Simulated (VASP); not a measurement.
Input of a VASP 6.6.1 run:

INCAR

```
PREC = Accurate
ENCUT = 400
EDIFF = 1E-6
ISMEAR = 0
SIGMA = 0.02
LREAL = F
LASPH = T
NELM = 120
ALGO = Normal
ISIF = 2
LWAVE = F
LCHARG = F
LDIPOL = T
IDIPOL = 3
DIPOL = 0.5 0.5 0.500
GGA = PE
IVDW = 12
NBANDS = 16
GGA_COMPAT = F
NELMDL = -8
```

File KPOINTS:

```
Automatic mesh
0
Gamma
  9 9 1
```

POSCAR

```
CdTe
1.0
    4.6900000000      0.0000000000      0.0000000000
   -2.3450000000      4.0616591438      0.0000000000
    0.0000000000      0.0000000000     28.0000000000
Cd Te
1 1
Direct
    0.3333333333      0.6666666667      0.5051071429
    0.6666666667      0.3333333333      0.4948928571
```

Potentials or basis: VASP PAW PBE potentials, release 64 (Cd, Te).

Launch:

```console
$ cat potpaw_PBE.64/Cd/POTCAR potpaw_PBE.64/Te/POTCAR > POTCAR
$ mpirun -np 1 vasp_std > vasp.out
```

Problem. Estimate the band gap on the k mesh.

Solution. 1.15 eV.

Problem. Predict the largest force.

Solution. 0.110 eV/Å.

Problem. Predict the dispersion energy per atom.

Solution. -0.151 eV.

Forces on the atoms (eV/Å):
```
Cd   0.000  0.000  0.110
Te   0.000  0.000 -0.110
```

Caveat: spin-orbit coupling is left out, which moves the levels of the heavy elements.

Run time: the PBE+D3(BJ) single point behind this (2 atoms in its input) needed 1.9 min of wall time on one MPI rank of Intel Xeon (Emerald Rapids). The host was shared, so the time is rough.
